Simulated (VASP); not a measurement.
# Be7S (Amm2) in VASP: notebook, part 2 of 2

VASP 6.6.1. The steps go on from the part before.

## (4) Relaxation of shape and atoms at fixed volume, PBE (10.80 Å³/atom)

This run uses another cell than the first one, of 10.80 Å³/atom.

Input file INCAR:

```
  PREC = Accurate
  ENCUT = 600
  EDIFF = 1E-7
  ISMEAR = 0
  SIGMA = 0.1
  LREAL = False
  LASPH = True
  NELM = 120
  ALGO = Normal
  ISIF = 4
  LWAVE = False
  LCHARG = False
  GGA = PE
  IBRION = 2
  NSW = 50
  EDIFFG = -0.01
  GGA_COMPAT = False
  NELMIN = 4
```

Input file KPOINTS:

```
regular mesh
0
Gamma
  6 10 10
```

Input file POSCAR:

```
Be7S
1.0
    6.9865431370      0.0000000000      0.0000000000
    0.0000000000      2.2503561639      2.7488178323
    0.0000000000     -2.2503561639      2.7488178323
Be S
7 1
Direct
    0.5000000000      0.7650160973      0.7650160973
    0.5000000000      0.2180286784      0.2180286784
    0.6984463330      0.7320983037      0.2517364330
    0.3015536670      0.7320983037      0.2517364330
    0.3015536670      0.2517364330      0.7320983037
    0.6984463330      0.2517364330      0.7320983037
    0.0000000000      0.5797719423      0.5797719423
    0.0000000000      0.9694593841      0.9694593841
```

Potentials or basis: VASP PAW PBE potentials, release 64 (Be, S).

Started as:

```
cat potpaw_PBE.64/Be/POTCAR potpaw_PBE.64/S/POTCAR > POTCAR
mpirun -np 1 vasp_std > vasp.out
```

OUTCAR:

```text
PREC = Accurate
   ENCUT = 600
   EDIFF = 1E-7
   ISMEAR = 0
   LREAL = False
   LASPH = True
   NELM = 120
   ISIF = 4
   GGA = PE
   IBRION = 2
   NSW = 50
   EDIFFG = -0.01
   NELMIN = 4

 ion  position               nearest neighbor table
   1  0.500  0.765  0.765-   3 2.20   4 2.20   5 2.20   6 2.20   2 2.27   2 2.27   4 2.31   3 2.31
                             5 2.31   6 2.31
   2  0.500  0.218  0.218-   3 2.20   4 2.20   5 2.20   6 2.20   1 2.27   1 2.27   4 2.31   3 2.31
                             5 2.31   6 2.31
   3  0.698  0.732  0.252-   6 2.16   2 2.20   1 2.20   1 2.31   2 2.31   6 2.34   8 2.41
   4  0.302  0.732  0.252-   5 2.16   2 2.20   1 2.20   1 2.31   2 2.31   5 2.34   8 2.41
   5  0.302  0.252  0.732-   4 2.16   2 2.20   1 2.20   1 2.31   2 2.31   4 2.34   8 2.41
   6  0.698  0.252  0.732-   3 2.16   2 2.20   1 2.20   1 2.31   2 2.31   3 2.34   8 2.41
   7  0.000  0.580  0.580-   8 2.14   8 2.33   8 2.33
   8  0.000  0.969  0.969-   7 2.14   7 2.33   7 2.33   4 2.41   5 2.41   6 2.41   3 2.41

  LATTYP: Found a base centered orthorhombic cell.
 ALAT       =     4.5007123278
 B/A-ratio  =     1.2215034564
 C/A-ratio  =     1.5523194170

  Lattice vectors:

 A1 = (   0.0000000000,   2.2503561639,  -2.7488178323)
 A2 = (   0.0000000000,   2.2503561639,   2.7488178323)
 A3 = (   6.9865431370,   0.0000000000,   0.0000000000)

Analysis of symmetry for initial positions (statically):
=====================================================================
 Subroutine PRICEL returns:
 Original cell was already a primitive cell.

 Routine SETGRP: Setting up the symmetry group for a
 base centered orthorhombic supercell.

 Subroutine GETGRP returns: Found  4 space group operations
 (whereof  4 operations were pure point group operations)
 out of a pool of  8 trial point group operations.

The static configuration has the point symmetry C_2v.

Analysis of symmetry for dynamics (positions and initial velocities):
=====================================================================
 Subroutine PRICEL returns:
 Original cell was already a primitive cell.

[... 164 lines left out ...]
  ---------------------------------------------------
  ext. energy  EPLUGINS =         0.00000000
  ---------------------------------------------------
  free energy    TOTEN  =       -29.22535383 eV

  energy without entropy =      -29.22049531  energy(sigma->0) =      -29.22292457

------------------------ aborting loop because EDIFF is reached ----------------------------------------

  FORCE on cell =-STRESS in cart. coord.  units (eV):
  Direction    XX          YY          ZZ          XY          YZ          ZX
  --------------------------------------------------------------------------------------
  -------------------------------------------------------------------------------------
  Total       -4.0253047     -4.2855782     -3.7692649      0.0000000      0.0000000      0.0000000
  in kB      -74.6139081    -79.4383918    -69.8678998      0.0000000      0.0000000      0.0000000
  external PRESSURE =     -74.6400666 kB  Pullay stress =       0.0000000 kB
[... 155 lines left out ...]
--------------------------------------- Ionic step        5  -------------------------------------------

 number of electron      20.0000001 magnetization

 Free energy of the ion-electron system (eV)
  ---------------------------------------------------
  ext. energy  EPLUGINS =         0.00000000
  ---------------------------------------------------
  free energy    TOTEN  =       -29.22805344 eV

  energy without entropy =      -29.22285808  energy(sigma->0) =      -29.22545576

 E-fermi :   5.5557     XC(G=0):  -9.9266

 val. band max:        5.5520937111   @ k =   0.1667  -0.3000   0.1000
 cond. band min:       5.5693376773   @ k =   0.3333   0.3000   0.0000
 fundamental gap:      0.0172439662
 Fermi energy:         5.5556803179

 k-point     1 :       0.0000    0.0000    0.0000
  band No.  band energies     occupation
      1      -9.5234      2.00000
      2      -3.5909      2.00000
      3      -2.4715      2.00000
      4       0.9628      2.00000
      5       2.2620      2.00000
      6       2.4605      2.00000
      7       2.7450      2.00000
      8       3.9235      2.00000
      9       4.5244      2.00000
     10       5.1851      2.00000
     11       7.8124      0.00000
     12       7.8938      0.00000
     13       8.3418      0.00000
     14       8.5641      0.00000
[... 401 lines left out ...]
      2      -2.2179      2.00000
      3      -2.0508      2.00000
      4      -1.4802      2.00000
      5       0.6903      2.00000
      6       1.7695      2.00000
      7       2.1228      2.00000
      8       2.9452      2.00000
      9       3.4226      2.00000
     10       5.2733      1.99993
     11       6.3904      0.00000
     12       7.1226      0.00000
     13       8.4093      0.00000
     14       9.5182      0.00000
     15      10.0563      0.00000

 [... further k-points ...]

------------------------ aborting loop because EDIFF is reached ----------------------------------------

  FORCE on cell =-STRESS in cart. coord.  units (eV):
  Direction    XX          YY          ZZ          XY          YZ          ZX
  --------------------------------------------------------------------------------------
  -------------------------------------------------------------------------------------
  Total       -3.9019366     -3.8483012     -3.8636400      0.0000000      0.0000000      0.0000000
  in kB      -72.3271308    -71.3329320    -71.6172556      0.0000000      0.0000000      0.0000000
  external PRESSURE =     -71.7591061 kB  Pullay stress =       0.0000000 kB
[... 23 lines left out ...]
  FREE ENERGIE OF THE ION-ELECTRON SYSTEM (eV)
  ---------------------------------------------------
  free  energy   TOTEN  =       -29.2280534403 eV

  energy  without entropy=      -29.2228580846  energy(sigma->0) =      -29.22545576

 reached required accuracy - stopping structural energy minimisation
```

CONTCAR:

```text
Be7S
   1.00000000000000
     6.9810573774030358    0.0000000000000000    0.0000000000000000
     0.0000000000000000    2.2415657912818796    2.7617659194919062
     0.0000000000000000   -2.2415657912818796    2.7617659194919062
  Be              S
     7     1
Direct
     0.5000000000000000    0.7661200240021292    0.7661200240021292
     0.5000000000000000    0.2168967243269873    0.2168967243269873
     0.6976087352488465    0.7319023768217172    0.2520132186211759
     0.3023912647511536    0.7319023768217172    0.2520132186211759
     0.3023912647511536    0.2520132186211759    0.7319023768217172
     0.6976087352488465    0.2520132186211759    0.7319023768217172
     0.0000000000000000    0.5816614440676411    0.5816614440676411
     0.0000000000000000    0.9674361922174490    0.9674361922174490

  0.00000000E+00  0.00000000E+00  0.00000000E+00
  0.00000000E+00  0.00000000E+00  0.00000000E+00
  0.00000000E+00  0.00000000E+00  0.00000000E+00
  0.00000000E+00  0.00000000E+00  0.00000000E+00
  0.00000000E+00  0.00000000E+00  0.00000000E+00
  0.00000000E+00  0.00000000E+00  0.00000000E+00
  0.00000000E+00  0.00000000E+00  0.00000000E+00
  0.00000000E+00  0.00000000E+00  0.00000000E+00
```

Wall time 7.8 min (1 thread of Oxide Virtual Turin-like, shared host); peak memory 0.28 GiB.

Results:

```yaml
Free_energy: -29.2281 eV
Energy_gained_by_relaxing: 0.3 meV/atom
Ionic_steps: 5
Pressure_after_relaxing: -7.2 GPa
Largest_force_after_relaxing: 0.006 eV/Å
Band_gap_on_the_k_mesh: zero (bands 10 and 11 overlap by 2.85 eV)
```

Forces in eV/Å, atoms in the order of the input:
```
Be   0.000  0.000  0.003
Be   0.000  0.000 -0.004
Be  -0.005 -0.003  0.000
Be   0.005 -0.003  0.000
Be   0.005  0.003  0.000
Be  -0.005  0.003  0.000
Be   0.000  0.000 -0.003
S    0.000  0.000  0.004
```

Stress tensor (GPa, compression positive):
```
-7.23  0.00  0.00
 0.00 -7.13  0.00
 0.00  0.00 -7.16
```

The path:
```csv
step,energy change (eV),largest force (eV/Å),pressure (GPa),volume (Å³)
1,0.0000,0.0834,-7.46,86.43
2,-0.0015,0.0512,-7.36,86.43
3,-0.0026,0.0159,-7.20,86.43
4,-0.0026,0.0140,-7.19,86.43
5,-0.0027,0.0061,-7.18,86.43
```

Final structure:
```
CELL_PARAMETERS angstrom
6.98106 0.00000 0.00000
0.00000 2.24157 2.76177
0.00000 -2.24157 2.76177
ATOMIC_POSITIONS crystal
Be 0.50000 0.76612 0.76612
Be 0.50000 0.21690 0.21690
Be 0.69761 0.73190 0.25201
Be 0.30239 0.73190 0.25201
Be 0.30239 0.25201 0.73190
Be 0.69761 0.25201 0.73190
Be 0.00000 0.58166 0.58166
S 0.00000 0.96744 0.96744
```

## (5) Overview

```csv
cell,gap on the mesh (eV),pressure (GPa),largest force (eV/Å)
"relaxed from a = 6.852, b = 3.467, c = 3.467 Å, angles 79.3, 90.0, 90.0°, 8 atoms, atomic positions A",none,-2.5,0.01
"relaxed from a = 6.908, b = 3.505, c = 3.505 Å, angles 79.0, 90.0, 90.0°, 8 atoms, atomic positions B",none,-4.7,0.01
"relaxed from a = 6.987, b = 3.552, c = 3.552 Å, angles 78.6, 90.0, 90.0°, 8 atoms, atomic positions C",none,-7.2,0.01
```

Alike in all rows: task relaxation of shape and atoms at fixed volume; level PBE; potentials or basis VASP PAW PBE potentials, release 64 (Be, S); no spin polarisation; k mesh 6 × 10 × 10; cutoff (eV) 600; smearing gaussian 0.1 eV.

Absolute energies hang on the potentials; compare differences alone.

The gap in the log of VASP goes by the Fermi energy; the results here count the filled bands.